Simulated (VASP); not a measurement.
NbSN: single point with PBE

Crystal: NbSN.

```
Nb S N
1.0
     3.45788    0.00000    0.00000
     0.00000    3.45788    0.00000
     0.00000    0.00000    5.92527
Nb S N
2 2 2
Direct
  0.50000 0.00000 0.18985
  0.00000 0.50000 0.81015
  0.50000 0.00000 0.61747
  0.00000 0.50000 0.38253
  0.50000 0.50000 0.00000
  0.00000 0.00000 0.00000
```

```json
{"Program": "VASP 6.6.1", "Task": "single point", "Functional": "PBE", "Potentials or basis": "VASP PAW PBE potentials, release 64 (Nb_sv, S, N)", "Cutoff": "520 eV", "k mesh": "10 × 10 × 6", "Occupations": "gaussian, width 0.1 eV", "Spin": "no spin polarisation"}
```

```yaml
Pressure: 21.6 GPa
Largest_force: 0.008 eV/Å
Band_gap_on_the_k_mesh: zero (bands 24 and 25 overlap by 0.28 eV)
```

Forces in eV/Å, atoms in the order of the input:
```
Nb   0.000  0.000 -0.005
Nb   0.000  0.000  0.005
S    0.000  0.000 -0.008
S    0.000  0.000  0.008
N    0.000  0.000  0.000
N    0.000  0.000  0.000
```

Stress tensor (GPa, compression positive):
```
21.66  0.00  0.00
 0.00 21.66  0.00
 0.00  0.00 21.57
```

Levels at points of the mesh, in eV from the Fermi level:
| k point | band 22 | band 23 | band 24 | band 25 | band 26 | band 27 |
| --- | --- | --- | --- | --- | --- | --- |
| (0.00, 0.00, 0.00) | -2.63 | -0.21 | 0.16 | 0.16 | 0.52 | 0.92 |
| (0.50, 0.00, 0.00) | -3.13 | -1.57 | -1.57 | 1.30 | 1.30 | 1.77 |
| (0.50, 0.50, 0.00) | -2.56 | -2.09 | -2.09 | 1.49 | 1.49 | 3.48 |
| (0.00, 0.00, 0.50) | -1.16 | -1.01 | -1.01 | -0.08 | 0.74 | 0.94 |
| (0.50, 0.00, 0.50) | -2.50 | -1.44 | -1.44 | 0.90 | 0.90 | 1.66 |
| (0.50, 0.50, 0.50) | -2.56 | -2.09 | -2.09 | 1.96 | 1.96 | 2.97 |

It took 120 s on 1 thread of AMD EPYC 9R45 96-Core Processor (Zen 5) (shared host), peak memory 0.27 GiB.

Caveat: the cell stands under pressure.
